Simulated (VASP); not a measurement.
A run of VASP 6.6.1 is set up as follows.

INCAR

```
SYSTEM = PbF2
  ALGO = Normal
  EDIFF = 1E-7
  EDIFFG = -0.01
  ENCUT = 600
  GGA = PE
  IBRION = 2
  ISIF = 3
  ISMEAR = 0
  LASPH = .True.
  LCHARG = .False.
  LREAL = .False.
  LWAVE = .False.
  NELM = 100
  NSW = 80
  PREC = Accurate
  SIGMA = 0.02
```

File KPOINTS:

```
k-points
0
Gamma
  9 9 6
  0 0 0
```

POSCAR

```
PbF2
1.0
    3.9731953934      0.0000000000      0.0000000000
   -1.9865976967      3.4408881448      0.0000000000
    0.0000000000      0.0000000000      5.0616916600
Pb F
1 2
Direct
    0.0000000000      0.0000000000      0.5000000000
    0.6666666667      0.3333333333      0.3013834590
    0.3333333333      0.6666666667      0.6986165410
```

Potentials or basis: VASP PAW PBE potentials, release 64 (Pb_d, F).

The run is started by

```bash
$ cat potpaw_PBE.64/Pb_d/POTCAR potpaw_PBE.64/F/POTCAR > POTCAR
$ mpirun -np 1 vasp_std > vasp.out
```

(1) What does it give for the space group after relaxing (to 0.1 Å)?

(2) What does it give for the relaxed volume?

(3) Predict the relaxed cell.

(4) What does it give for the band gap on the k mesh?

Answers

(1) P-3m1 (No. 164).

(2) 21.43 Å³/atom.

(3) a = 3.979 Å, b = 3.979 Å, c = 4.690 Å, α = 90.00°, β = 90.00°, γ = 120.00°.

(4) 2.90 eV (least direct gap 3.96 eV).

Caveat: spin-orbit coupling is left out, which moves the levels of the heavy elements; an odd mesh through Γ misses points on the zone boundary, where band edges can lie.

Time and hardware: the PBE cell relaxation behind this (3 atoms in its input) took 5.9 min of wall time on one MPI rank of Intel Xeon 6975P-C (Granite Rapids). The host was shared, so the time is rough.
